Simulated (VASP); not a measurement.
# HfMo2As4 (I4/mmm) in VASP: single point with PBE

Aim: the single point of HfMo2As4 with PBE.

Program: VASP 6.6.1. These are calculated values, not measurements. Logs are shortened: lines on timing, memory, paths and dates and some standing lists are left out, and cuts for length are marked.

## (1) The cell of the first run

The structure is tetragonal, space group I4/mmm (No. 139). Conventional cell: a = 5.015 Å, b = 5.015 Å, c = 12.633 Å, α = 90.00°, β = 90.00°, γ = 90.00°. Within 3.3 Å of Hf (site symmetry 4/mmm) lie 6 As at 2.51 to 2.71 Å. Mo (site symmetry 4mm) has 1 Mo at 2.39 Å and 5 As at 2.41 to 2.78 Å within 3.2 Å. As (site symmetry 4mm) has 1 Mo at 2.41 Å and 1 Hf at 2.71 Å within 3.2 Å. Within 3.3 Å of As (site symmetry mmm) lie 2 Hf at 2.51 Å and 4 Mo at 2.78 Å.

The cell was generated, and may not be a known phase.

## (2) Single point, PBE

INCAR

```
SYSTEM = HfMo2As4
PREC = Accurate
ENCUT = 500
EDIFF = 1E-6
ISMEAR = 0
SIGMA = 0.2
LREAL = .False.
LASPH = .True.
NELM = 120
ALGO = Normal
ISIF = 2
LWAVE = .False.
LCHARG = .False.
GGA = PE
NBANDS = 38
GGA_COMPAT = .False.
```

KPOINTS

```
regular mesh
0
Gamma
  5 5 5
  0 0 0
```

POSCAR

```
HfMo2As4
1.0
   -2.5076506135      2.5076506135      6.3163177803
    2.5076506135     -2.5076506135      6.3163177803
    2.5076506135      2.5076506135     -6.3163177803
Hf Mo As
1 2 4
Direct
    0.0000000000      0.0000000000      0.0000000000
    0.4052634882      0.4052634882      0.0000000000
    0.5947365118      0.5947365118      0.0000000000
    0.2143358388      0.2143358388      0.0000000000
    0.7856641612      0.7856641612      0.0000000000
    0.0000000000      0.5000000000      0.5000000000
    0.5000000000      0.0000000000      0.5000000000
```

Potentials or basis: VASP PAW PBE potentials, release 64 (Hf_pv, Mo_sv, As).

The run is started by

```
$ cat potpaw_PBE.64/Hf_pv/POTCAR potpaw_PBE.64/Mo_sv/POTCAR potpaw_PBE.64/As/POTCAR > POTCAR
$ mpirun -np 1 vasp_std > vasp.out
```

OUTCAR:

```text
SYSTEM = HfMo2As4
   PREC = Accurate
   ENCUT = 500
   EDIFF = 1E-6
   ISMEAR = 0
   LREAL = .False.
   LASPH = .True.
   NELM = 120
   ISIF = 2
   GGA = PE

 ion  position               nearest neighbor table
   1  0.000  0.000  0.000-   6 2.51   7 2.51   6 2.51   7 2.51   4 2.71   5 2.71
   2  0.405  0.405  0.000-   3 2.39   4 2.41   6 2.78   7 2.78   6 2.78   7 2.78
   3  0.595  0.595  0.000-   2 2.39   5 2.41   6 2.78   7 2.78   7 2.78   6 2.78
   4  0.214  0.214  0.000-   2 2.41   1 2.71
   5  0.786  0.786  0.000-   3 2.41   1 2.71
   6  0.000  0.500  0.500-   1 2.51   1 2.51   2 2.78   3 2.78   3 2.78   2 2.78
   7  0.500  0.000  0.500-   1 2.51   1 2.51   2 2.78   3 2.78   2 2.78   3 2.78

  LATTYP: Found a body centered tetragonal cell.
 ALAT       =     5.0153012270
 C/A-ratio  =     2.5188189081

  Lattice vectors:

 A1 = (  -2.5076506135,   2.5076506135,   6.3163177803)
 A2 = (   2.5076506135,  -2.5076506135,   6.3163177803)
 A3 = (   2.5076506135,   2.5076506135,  -6.3163177803)

Analysis of symmetry for initial positions (statically):
=====================================================================
 Subroutine PRICEL returns:
 Original cell was already a primitive cell.

 Routine SETGRP: Setting up the symmetry group for a
 body centered tetragonal supercell.

 Subroutine GETGRP returns: Found 16 space group operations
 (whereof 16 operations were pure point group operations)
 out of a pool of 16 trial point group operations.

The static configuration has the point symmetry D_4h.

Analysis of symmetry for dynamics (positions and initial velocities):
=====================================================================
 Subroutine PRICEL returns:
 Original cell was already a primitive cell.

 Routine SETGRP: Setting up the symmetry group for a
 body centered tetragonal supercell.

 Subroutine GETGRP returns: Found 16 space group operations
 (whereof 16 operations were pure point group operations)
 out of a pool of 16 trial point group operations.

The dynamic configuration has the point symmetry D_4h.

 Subroutine INISYM returns: Found 16 space group operations
 (whereof 16 operations are pure point group operations),
 and found     1 'primitive' translations

----------------------------------------------------------------------------------------

                                     Primitive cell

  volume of cell :     158.8759

  direct lattice vectors                    reciprocal lattice vectors
    -2.507650614  2.507650614  6.316317780     0.000000000  0.199389818  0.079160045
     2.507650614 -2.507650614  6.316317780     0.199389818  0.000000000  0.079160045
     2.507650614  2.507650614 -6.316317780     0.199389818  0.199389818  0.000000000

  length of vectors
     7.243789996  7.243789996  7.243789996     0.214528815  0.214528815  0.281979785

  position of ions in fractional coordinates (direct lattice)
     0.000000000  0.000000000  0.000000000
     0.405263488  0.405263488  0.000000000
     0.594736512  0.594736512  0.000000000
     0.214335839  0.214335839  0.000000000
     0.785664161  0.785664161  0.000000000
     0.000000000  0.500000000  0.500000000
     0.500000000  0.000000000  0.500000000

  ion indices of the primitive-cell ions
   primitive index   ion index
                 1           1
                 2           2
                 3           3
                 4           4
                 5           5
                 6           6
                 7           7

----------------------------------------------------------------------------------------

 KPOINTS: regular mesh

Automatic generation of k-mesh.
 Grid dimensions read from file:
 generate k-points for:    5    5    5

 Generating k-lattice:

  Cartesian coordinates                     Fractional coordinates (reciprocal lattice)
     0.000000000  0.039877964  0.015832009     0.200000000  0.000000000  0.000000000
     0.039877964  0.000000000  0.015832009     0.000000000  0.200000000  0.000000000
     0.039877964  0.039877964  0.000000000     0.000000000  0.000000000  0.200000000

  Length of vectors
     0.042905763  0.042905763  0.056395957

  Shift w.r.t. Gamma in fractional coordinates (k-lattice)
     0.000000000  0.000000000  0.000000000

 Subroutine IBZKPT returns following result:
 ===========================================

 Found     18 irreducible k-points:

 Following reciprocal coordinates:
            Coordinates               Weight
  0.000000  0.000000  0.000000      1.000000
  0.200000  0.000000  0.000000      8.000000
  0.400000 -0.000000  0.000000      8.000000
  0.200000  0.200000  0.000000      8.000000
  0.400000  0.200000  0.000000     16.000000
 -0.400000  0.200000 -0.000000     16.000000
[... 10 lines left out ...]
 -0.400000  0.400000  0.400000      4.000000
 -0.400000 -0.400000  0.400000      2.000000
   k-points           NKPTS =     18   k-points in BZ     NKDIM =     18   number of bands    NBANDS=     38
   number of dos      NEDOS =    301   number of ions     NIONS =      7
   total plane-waves  NPLWV = 157464
   dimension x,y,z NGX =    54 NGY =   54 NGZ =   54
   dimension x,y,z NGXF=   108 NGYF=  108 NGZF=  108
   ions per type =               1   2   4
   NGX,Y,Z   is equivalent  to a cutoff of  12.39, 12.39, 12.39 a.u.
   NGXF,Y,Z  is equivalent  to a cutoff of  24.79, 24.79, 24.79 a.u.
 SYSTEM =  HfMo2As4
   PREC   = accura    normal or accurate (medium, high low for compatibility)
   ISTART =      0    job   : 0-new  1-cont  2-samecut
   ICHARG =      2    charge: 1-file 2-atom 10-const
   ISPIN  =      1    spin polarized calculation?
   LNONCOLLINEAR =      F non collinear calculations
   LSORBIT =      F    spin-orbit coupling
   LASPH  =      T    aspherical Exc in radial PAW
   ENCUT  =  500.0 eV  36.75 Ry    6.06 a.u.  13.21 13.21 13.21*2*pi/ulx,y,z
   NELM   =    120;   NELMIN=  2; NELMDL= -5     # of ELM steps
   EDIFF  = 0.1E-05   stopping-criterion for ELM
   LREAL  =      F    real-space projection
   EDIFFG = 0.1E-04   stopping-criterion for IOM
   NSW    =      0    number of steps for IOM
   IBRION =     -1    ionic relax: 0-MD 1-quasi-New 2-CG
   NFREE  =      0    steps in history (QN), initial steepest desc. (CG)
   ISIF   =      2    stress and relaxation
   ISYM   =      2    0-nonsym 1-usesym 2-fastsym
   POTIM  = 0.5000    time-step for ionic-motion
   TEBEG  =    0.0;   TEEND  =   0.0 temperature during run
   PSTRESS=    0.0 pullay stress
   NELECT =      58.0000    total number of electrons
   NUPDOWN=      -1.0000    fix difference up-down
   EMIN   =  10.00;   EMAX   =-10.00  energy-range for DOS
   EFERMI =   0.00;   METHOD = LEGACY
   ISMEAR =     0;   SIGMA  =   0.20  broadening in eV -4-tet -1-fermi 0-gaus
   EFERMI_NEDOS =   21; number of points for ismear=-14 and -15
   IALGO  =     38    algorithm
   IMIX   =      4    mixing-type and parameters
     AMIX     =   0.40;   BMIX     =  1.00
     AMIX_MAG =   1.60;   BMIX_MAG =  1.00
  volume/ion in A,a.u.               =      22.70       153.16
  Fermi-wavevector in a.u.,A,eV,Ry     =   1.170033  2.211042 18.626070  1.368978
  Thomas-Fermi vector in A             =   2.306497
   LORBIT       =      0    0 simple, 1 ext, 2 COOP (PROOUT), +10 PAW based schemes
   GGA     = PE    functional components
   LHFCALC =     F    Hartree Fock is set to
   AEXX    =    0.0000 exact exchange contribution
   IVDW    =     0    specifies the selected vdW correction
   LEPSILON=     F    determine dielectric tensor
   LRPA    =     F    only Hartree local field effects (RPA)
 non-spin polarized calculation
 Gauss-broadening in eV      SIGMA  =   0.20
  energy-cutoff  :      500.00
  volume of cell :      158.88
 maximum number of plane-waves:      4057
 NGX is ok and might be reduce to    54

 number of electron      58.0000001 magnetization

 Free energy of the ion-electron system (eV)
  ---------------------------------------------------
  ext. energy  EPLUGINS =         0.00000000
  ---------------------------------------------------
  free energy    TOTEN  =       -47.17897579 eV

  energy without entropy =      -47.03576059  energy(sigma->0) =      -47.10736819

 E-fermi :   5.2408     XC(G=0): -10.2204

 val. band max:        5.2402963761   @ k =   0.0000   0.0000   0.0000
 cond. band min:       5.2480711640   @ k =  -0.2000  -0.2000   0.2000
 fundamental gap:      0.0077747879
 Fermi energy:         5.2407674958

 k-point     1 :       0.0000    0.0000    0.0000
  band No.  band energies     occupation
      1     -55.9065      2.00000
      2     -55.6771      2.00000
      3     -30.6626      2.00000
      4     -29.9993      2.00000
      5     -29.9993      2.00000
      6     -29.8080      2.00000
[... 30 lines left out ...]
     37       7.5269      0.00000
     38       8.1097      0.00000

 k-point     2 :       0.2000    0.0000    0.0000
  band No.  band energies     occupation
      1     -55.9065      2.00000
      2     -55.6771      2.00000
      3     -30.6625      2.00000
      4     -29.9999      2.00000
      5     -29.9993      2.00000
      6     -29.8086      2.00000
[... 30 lines left out ...]
     37       7.7680      0.00000
     38       7.9386      0.00000

 k-point     3 :       0.4000   -0.0000    0.0000
  band No.  band energies     occupation
      1     -55.9065      2.00000
      2     -55.6771      2.00000
      3     -30.6624      2.00000
      4     -30.0008      2.00000
      5     -29.9991      2.00000
      6     -29.8096      2.00000
[... 30 lines left out ...]
     37       7.5753      0.00000
     38       7.6253      0.00000

 k-point     4 :       0.2000    0.2000    0.0000
  band No.  band energies     occupation
      1     -55.9065      2.00000
      2     -55.6771      2.00000
      3     -30.6624      2.00000
      4     -30.0000      2.00000
      5     -29.9998      2.00000
      6     -29.8086      2.00000
[... 30 lines left out ...]
     37       7.5219      0.00000
     38       7.9712      0.00000
[... 457 lines left out ...]
      4     -29.9994      2.00000
      5     -29.9994      2.00000
      6     -29.8080      2.00000
[... 30 lines left out ...]
     37       7.8059      0.00000
     38       8.0279      0.00000

 k-point    17 :      -0.4000    0.4000    0.4000
  band No.  band energies     occupation
      1     -55.9065      2.00000
      2     -55.6771      2.00000
      3     -30.6621      2.00000
      4     -30.0000      2.00000
      5     -29.9994      2.00000
      6     -29.8085      2.00000
[... 30 lines left out ...]
     37       8.0220      0.00000
     38       8.1358      0.00000

 k-point    18 :      -0.4000   -0.4000    0.4000
  band No.  band energies     occupation
      1     -55.9065      2.00000
      2     -55.6771      2.00000
      3     -30.6621      2.00000
      4     -29.9995      2.00000
      5     -29.9995      2.00000
      6     -29.8079      2.00000
[... 30 lines left out ...]
     37       7.8351      0.00000
     38       8.2655      0.00000

------------------------ aborting loop because EDIFF is reached ----------------------------------------

  FORCE on cell =-STRESS in cart. coord.  units (eV):
  Direction    XX          YY          ZZ          XY          YZ          ZX
  --------------------------------------------------------------------------------------
  -------------------------------------------------------------------------------------
  Total        0.8234885      0.8234885      0.2611400      0.0000000     -0.0000000      0.0000000
  in kB        8.3044355      8.3044355      2.6334559      0.0000000     -0.0000000      0.0000000
  external PRESSURE =       6.4141090 kB  Pullay stress =       0.0000000 kB

 VOLUME and BASIS-vectors are now :
 -----------------------------------------------------------------------------
  energy-cutoff  :      500.00
  volume of cell :      158.88
      direct lattice vectors                 reciprocal lattice vectors
    -2.507650614  2.507650614  6.316317780     0.000000000  0.199389818  0.079160045
     2.507650614 -2.507650614  6.316317780     0.199389818  0.000000000  0.079160045
     2.507650614  2.507650614 -6.316317780     0.199389818  0.199389818  0.000000000

 POSITION                                       TOTAL-FORCE (eV/Angst)
 -----------------------------------------------------------------------------------
      0.00000      0.00000      0.00000        -0.000000     -0.000000     -0.000000
      0.00000      0.00000      5.11955        -0.000000     -0.000000     -0.038639
      0.00000      0.00000      7.51309         0.000000      0.000000      0.038639
      0.00000      0.00000      2.70763        -0.000000     -0.000000     -0.049508
      0.00000      0.00000      9.92501         0.000000      0.000000      0.049508
      2.50765      0.00000      0.00000        -0.000000     -0.000000     -0.000000
      0.00000      2.50765      0.00000        -0.000000     -0.000000     -0.000000
 -----------------------------------------------------------------------------------
    total drift:                                0.000000     -0.000000      0.000000

  FREE ENERGIE OF THE ION-ELECTRON SYSTEM (eV)
  ---------------------------------------------------
  free  energy   TOTEN  =       -47.1789757876 eV

  energy  without entropy=      -47.0357605923  energy(sigma->0) =      -47.10736819
```

Wall time 4.1 min (1 thread of Intel Xeon 8481C, shared host); peak memory 0.44 GiB.

Results:

- Free energy: -47.1790 eV
- Pressure: 0.6 GPa
- Largest force: 0.050 eV/Å
- Band gap on the k mesh: zero (bands 29 and 30 overlap by 0.36 eV)

Forces on the atoms (eV/Å):
```
Hf   0.000  0.000  0.000
Mo   0.000  0.000 -0.039
Mo   0.000  0.000  0.039
As   0.000  0.000 -0.050
As   0.000  0.000  0.050
As   0.000  0.000  0.000
As   0.000  0.000  0.000
```

Levels at points of the mesh, in eV from the Fermi level:
```
           k point  band 27  band 28  band 29  band 30  band 31  band 32
(0.00, 0.00, 0.00)    -0.59    -0.09     0.00     0.47     0.47     0.75
```

Caveat: spin-orbit coupling is left out, which moves the levels of the heavy elements.
